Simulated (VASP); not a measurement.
Wanted: the native input for a VASP 6.6.1 run.

```
Task                   : single point
Functional             : PBE
Potentials or basis    : VASP PAW PBE potentials, release 64 (Ge_d)
Cutoff                 : 500 eV
k mesh                 : 12 × 12 × 4
Occupations            : gaussian, width 0.1 eV
Spin                   : no spin polarisation
Dipole correction      : no
Further INCAR settings : ALGO = Normal; EDIFF = 1e-06; NBANDS = 51
```

The structure of Ge lies in POSCAR:

```
Ge
1.0
    4.0740339098      0.0000000293      0.0000000000
   -2.0370169802      3.5282168471      0.0000000000
    0.0000000000      0.0000000000      9.9793043581
Ge
6
Direct
    0.0000000000      0.0000000000      0.0000019167
    0.6666666667      0.3333333333      0.0833314167
    0.6666666667      0.3333333333      0.3333352500
    0.3333333333      0.6666666667      0.4166647500
    0.3333333333      0.6666666667      0.6666685833
    1.0000000000      0.0000000000      0.7499980833
```

These files were run (other wordings do the same):

INCAR

```
PREC     = Accurate       # precision mode
ENCUT    = 500            # plane-wave cutoff, eV
EDIFF    = 1E-6           # SCF threshold, eV
ISMEAR   = 0              # smearing method
SIGMA    = 0.1            # smearing width, eV
LREAL    = F              # projectors in reciprocal space
LASPH    = T              # aspherical terms in the spheres
NELM     = 120            # most SCF steps
ALGO     = Normal         # electronic algorithm
ISIF     = 2              # what is computed and relaxed
LWAVE    = F              # write WAVECAR
LCHARG   = T              # write CHGCAR
GGA      = PE             # functional
LELF     = T              # ELF
LVHAR    = T            
NBANDS   = 51             # bands
GGA_COMPAT= F
```

KPOINTS

```
Automatic mesh
0
Gamma
  12 12 4
```

Potentials or basis: VASP PAW PBE potentials, release 64 (Ge_d).

Launch:

```bash
$ cat potpaw_PBE.64/Ge_d/POTCAR > POTCAR
$ mpirun -np 1 vasp_std > vasp.out
```

Results of the run:

| Quantity | Value |
| --- | --- |
| Pressure | -0.1 GPa |
| Band gap on the k mesh | zero (filled and empty bands touch) |

Caveat: semilocal functionals underestimate gaps, and a narrow one can read as zero.

Wall time 5 min on 1 thread of AMD EPYC 9755 128-Core Processor (shared host), peak memory 0.42 GiB.
